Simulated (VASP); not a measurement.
# Ca2TeSe (P4/mmm) in VASP: single point with PBE

Aim: the single point of Ca2TeSe with PBE.

All numbers are computed with VASP 6.6.1; they aren't measurements. Logs are shortened: lines on timing, memory, paths and dates and some standing lists are left out, and cuts for length are marked.

## Step 1: The cell of the first run

It takes space group P4/mmm (No. 123, tetragonal). The conventional cell has a = 4.367 Å, b = 4.367 Å, c = 6.175 Å, α = 90.00°, β = 90.00°, γ = 90.00°. Within 4.1 Å of Se (site symmetry 4/mmm) lie 6 Ca at 3.09 Å. Within 4.1 Å of Ca (site symmetry 4/mmm) lie 2 Se at 3.09 Å and 4 Te at 3.09 Å. Ca (site symmetry 4/mmm) has 2 Te at 3.09 Å and 4 Se at 3.09 Å within 4.1 Å. Te (site symmetry 4/mmm) has 6 Ca at 3.09 Å within 4.1 Å.

## Step 2: Single point, PBE, non-collinear spin, zero start, spin-orbit coupling

File INCAR:

```
SYSTEM = Ca2TeSe
PREC = Accurate ; ENCUT = 520
EDIFF = 1E-6 ; ISMEAR = 0
SIGMA = 0.01 ; LREAL = .False.
LASPH = .True. ; NELM = 150
ALGO = Normal ; ISIF = 2
LWAVE = .False. ; LCHARG = .False.
MAGMOM = 0 0 0 0 0 0 0 0 0 0 0 0 ; LORBIT = 11
LSORBIT = .True. ; GGA_COMPAT = .False.
LORBMOM = .True. ; GGA = PE
NBANDS = 46
```

File KPOINTS:

```
Automatic mesh
0
Gamma
  6 6 4
  0 0 0
```

File POSCAR:

```
Ca2TeSe
1.0
    4.3667779991      0.0000000000      0.0000000000
    0.0000000000      4.3667779991      0.0000000000
    0.0000000000      0.0000000000      6.1748506499
Se Ca Te
1 2 1
Direct
    0.0000000000      0.0000000000      0.0000000000
    0.0000000000      0.0000000000      0.5000000000
    0.5000000000      0.5000000000      0.0000000000
    0.5000000000      0.5000000000      0.5000000000
```

Potentials or basis: VASP PAW PBE potentials, release 64 (Se, Ca_sv, Te).

Run with:

```bash
cat potpaw_PBE.64/Se/POTCAR potpaw_PBE.64/Ca_sv/POTCAR potpaw_PBE.64/Te/POTCAR > POTCAR
mpirun -np 1 vasp_ncl > vasp.out
```

OUTCAR:

```text
SYSTEM = Ca2TeSe
   PREC = Accurate
   ENCUT = 520
   EDIFF = 1E-6
   ISMEAR = 0
   LREAL = .False.
   LASPH = .True.
   NELM = 150
   ISIF = 2
   LORBIT = 11
   LSORBIT = .True.
   GGA = PE

 ion  position               nearest neighbor table
   1  0.000  0.000  0.000-
   2  0.000  0.000  0.500-   4 3.09   4 3.09   4 3.09   4 3.09
   3  0.500  0.500  0.000-   4 3.09   4 3.09
   4  0.500  0.500  0.500-   3 3.09   3 3.09   2 3.09   2 3.09   2 3.09   2 3.09

  LATTYP: Found a simple tetragonal cell.
 ALAT       =     4.3667779991
 C/A-ratio  =     1.4140518825

  Lattice vectors:

 A1 = (   4.3667779991,   0.0000000000,   0.0000000000)
 A2 = (   0.0000000000,   4.3667779991,   0.0000000000)
 A3 = (   0.0000000000,   0.0000000000,   6.1748506499)

Analysis of symmetry for initial positions (statically):
=====================================================================
 Subroutine PRICEL returns:
 Original cell was already a primitive cell.

 Routine SETGRP: Setting up the symmetry group for a
 simple tetragonal supercell.

 Subroutine GETGRP returns: Found 16 space group operations
 (whereof 16 operations were pure point group operations)
 out of a pool of 16 trial point group operations.

The static configuration has the point symmetry D_4h.

Analysis of symmetry for dynamics (positions and initial velocities):
=====================================================================
 Subroutine PRICEL returns:
 Original cell was already a primitive cell.

 Routine SETGRP: Setting up the symmetry group for a
 simple tetragonal supercell.

 Subroutine GETGRP returns: Found 16 space group operations
 (whereof 16 operations were pure point group operations)
 out of a pool of 16 trial point group operations.

The dynamic configuration has the point symmetry D_4h.

Analysis of structural, dynamic, and magnetic symmetry:
=====================================================================
 Subroutine PRICEL returns:
 Original cell was already a primitive cell.

 Routine SETGRP: Setting up the symmetry group for a
 simple tetragonal supercell.

 Subroutine GETGRP returns: Found 16 space group operations
 (whereof 16 operations were pure point group operations)
 out of a pool of 16 trial point group operations.

The overall configuration has the point symmetry D_4h.

 Subroutine INISYM returns: Found 16 space group operations
[... 1317 lines left out ...]
      2.18339      2.18339      3.08743         0.000000      0.000000      0.000000
 -----------------------------------------------------------------------------------
    total drift:                                0.000000     -0.000000      0.000000

  FREE ENERGIE OF THE ION-ELECTRON SYSTEM (eV)
  ---------------------------------------------------
  free  energy   TOTEN  =       -17.7937598516 eV

  energy  without entropy=      -17.7937598516  energy(sigma->0) =      -17.79375985

 orbital moment (x)

 # of ion     p       d       tot
 ----------------------------------------
  1         0.000   0.000   0.000
  2         0.000  -0.000  -0.000
  3         0.000  -0.000  -0.000
  4        -0.000  -0.000  -0.000
 ----------------------------------------
            0.000  -0.000   0.000

 orbital moment (y)

 # of ion     p       d       tot
 ----------------------------------------
  1        -0.000   0.000  -0.000
  2         0.000  -0.000  -0.000
  3         0.000   0.000   0.000
  4        -0.000   0.000  -0.000
 ----------------------------------------
           -0.000  -0.000  -0.000

 orbital moment (z)

 # of ion     p       d       tot
 ----------------------------------------
  1         0.000   0.000   0.000
  2         0.000   0.000   0.000
  3         0.000   0.000   0.000
  4         0.000  -0.000  -0.000
 ----------------------------------------
            0.000  -0.000  -0.000

 Spin-Orbit-Coupling matrix elements

 Ion:    1  E_soc:     -0.0365076
 l=   1
     0.0000000    -0.0060879    -0.0060760
    -0.0060879     0.0000000    -0.0060879
    -0.0060760    -0.0060879     0.0000000
 l=   2
     0.0000000    -0.0000000     0.0000000    -0.0000000    -0.0000004
    -0.0000000     0.0000000    -0.0000001    -0.0000005    -0.0000005
     0.0000000    -0.0000001     0.0000000    -0.0000001     0.0000000
    -0.0000000    -0.0000005    -0.0000001     0.0000000    -0.0000005
    -0.0000004    -0.0000005     0.0000000    -0.0000005     0.0000000
 l=   3
     0.0000000     0.0000000     0.0000000     0.0000000     0.0000000     0.0000000     0.0000000
     0.0000000     0.0000000     0.0000000     0.0000000     0.0000000     0.0000000     0.0000000
     0.0000000     0.0000000     0.0000000     0.0000000     0.0000000     0.0000000     0.0000000
     0.0000000     0.0000000     0.0000000     0.0000000     0.0000000     0.0000000     0.0000000
[... 49 lines left out ...]
 l=   2
     0.0000000    -0.0000020     0.0000000    -0.0000020    -0.0000076
    -0.0000020     0.0000000    -0.0000069    -0.0000050    -0.0000064
     0.0000000    -0.0000069     0.0000000    -0.0000069     0.0000000
    -0.0000020    -0.0000050    -0.0000069     0.0000000    -0.0000064
    -0.0000076    -0.0000064     0.0000000    -0.0000064     0.0000000
 l=   3
     0.0000000     0.0000000     0.0000000     0.0000000     0.0000000     0.0000000     0.0000000
     0.0000000     0.0000000     0.0000000     0.0000000     0.0000000     0.0000000     0.0000000
     0.0000000     0.0000000     0.0000000     0.0000000     0.0000000     0.0000000     0.0000000
     0.0000000     0.0000000     0.0000000     0.0000000     0.0000000     0.0000000     0.0000000
     0.0000000     0.0000000     0.0000000     0.0000000     0.0000000     0.0000000     0.0000000
     0.0000000     0.0000000     0.0000000     0.0000000     0.0000000     0.0000000     0.0000000
     0.0000000     0.0000000     0.0000000     0.0000000     0.0000000     0.0000000     0.0000000

 total charge

# of ion       s       p       d       tot
------------------------------------------
    1        1.432   2.435   0.004   3.870
    2        2.033   5.849   0.242   8.124
    3        2.030   5.846   0.219   8.094
    4        1.337   2.203   0.007   3.547
--------------------------------------------------
tot          6.832  16.333   0.471  23.636

 magnetization (x)

# of ion       s       p       d       tot
------------------------------------------
    1        0.000   0.000   0.000   0.000
    2        0.000   0.000  -0.000  -0.000
    3        0.000   0.000   0.000   0.000
    4        0.000   0.000  -0.000   0.000
--------------------------------------------------
tot          0.000   0.000  -0.000   0.000

 magnetization (y)

# of ion       s       p       d       tot
------------------------------------------
    1        0.000   0.000  -0.000   0.000
    2        0.000   0.000   0.000   0.000
    3        0.000   0.000  -0.000   0.000
    4        0.000  -0.000   0.000  -0.000
--------------------------------------------------
tot          0.000  -0.000   0.000  -0.000

 magnetization (z)

# of ion       s       p       d       tot
------------------------------------------
    1        0.000   0.000   0.000   0.000
    2       -0.000   0.000  -0.000  -0.000
    3       -0.000   0.000   0.000   0.000
    4       -0.000  -0.000  -0.000  -0.000
--------------------------------------------------
tot         -0.000  -0.000  -0.000  -0.000
```

Wall time 4.1 min (1 thread of Intel Xeon 8481C, shared host); peak memory 0.56 GiB.

What came out:

```yaml
Free_energy: -17.7938 eV
Pressure: 0.5 GPa
Net_moment: 0.00 μB per cell
Valence_electrons_inside_the_program's_atomic_spheres: Se 3.87; Ca 8.12, 8.09; Te 3.55
```

Moments on the atoms (μB; x, y, z):
```
Se  0.00 0.00 0.00
Ca  0.00 0.00 0.00
Ca  0.00 0.00 0.00
Te  0.00 0.00 0.00
```
